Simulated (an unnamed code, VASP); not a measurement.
# One calculation of Li2Cr, two programs

```xyz
3
Lattice="-1.5233 1.5233 3.7368 1.5233 -1.5233 3.7368 1.5233 1.5233 -3.7368" Properties=species:S:1:pos:R:3 pbc="T T T"
Li    0.0000    0.0000    4.9700
Li    0.0000    0.0000    2.5037
Cr    0.0000    0.0000    0.0000
```

Alike in both runs: task relaxation of cell and atoms; functional PBE; k mesh 8 × 8 × 8; occupations gaussian, width 0.1 eV; collinear spin.

```csv
,VASP,unnamed code
version,VASP 6.6.1,unnamed code
potentials or method,"VASP PAW PBE potentials, release 64 (Li_sv, Cr_sv)","scalar-relativistic, plane waves, PAW"
plane-wave cutoff (eV),880,420
valence electrons in the cell,20,20
```

|  | VASP | unnamed code | unnamed code less VASP |
| --- | --- | --- | --- |
| gap on the k mesh at the Fermi level, each at its own relaxed structure (eV) | none | none | - |
| net moment per atom (μB) | 1.47 | 1.49 | +0.018 |
| size of the moment on the site where the two differ most (μB) | 3.45 | 3.86 | +0.414 |
| relaxed volume (Å³/atom) | 17.19 | 17.59 | +0.404 |
| relaxed length of the cell vector where the two differ most in proportion (Å) | 5.698 | 5.862 | +0.1643 |

Site moments also hang on the region over which each program counts them. A gap of «none» marks a metal or a gap that the smearing closes.

The k mesh is coarse, so the values compare programs but aren't converged. Noted on VASP's run: the volume moved by over 15 %.

Run times:

- unnamed code: 64 s of wall time on 1 thread of an Arm Neoverse V2, started by `dft run input.yaml --threads 1 --pin off --max-ram 2560MiB --backend cpu --events-out ev --progress --plain --runs-dir out`.

Each run was timed once on a shared host, so it is rough. The unnamed code's time covers its whole relaxation, of 16 steps. The unnamed code was a development build. These times show the scale of the cost.
